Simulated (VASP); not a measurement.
**MgSe: single point with PBE**

MgSe:

```
Mg Se
1.0
    -1.94728    1.94728    2.75870
     1.94728   -1.94728    2.75870
     1.94728    1.94728   -2.75870
Mg Se
1 1
Direct
  0.95684 0.95684 0.00000
  0.45716 0.45716 0.00000
```

```yaml
Program: VASP 6.6.1
Task: single point
Functional: PBE
Potentials_or_basis: VASP PAW PBE potentials, release 64 (Mg, Se)
Cutoff: 600 eV
k_mesh: 5 × 5 × 5
Occupations: gaussian, width 0.15 eV
Spin: no spin polarisation
Dipole_correction: no
Further_INCAR_settings: ALGO = Normal; EDIFF = 1e-06; NBANDS = 11
```

```yaml
Pressure: -0.1 GPa
Largest_force: 0.003 eV/Å
Band_gap_on_the_k_mesh: 2.13 eV, indirect (least direct gap 2.37 eV)
```

Forces on the atoms (eV/Å):
```
Mg   0.000  0.000  0.003
Se   0.000  0.000 -0.003
```

Stress tensor (GPa, compression positive):
```
-0.06  0.00  0.00
 0.00 -0.06  0.00
 0.00  0.00 -0.20
```

Levels at points of the mesh, in eV from the valence-band top:
```
           k point  band 1  band 2  band 3  band 4  band 5  band 6  band 7  band 8  band 9
(0.00, 0.00, 0.00)  -12.77   -0.01   -0.01    0.00    2.37    7.40    7.41    7.41    9.88
```

Wall time 5.1 s on 1 thread of Intel(R) Xeon(R) 6975P-C (Granite Rapids), with other jobs on the host, peak memory 0.17 GiB.

Caveat: the k points lie up to 0.46 Å⁻¹ apart. A k mesh can miss the band edges.
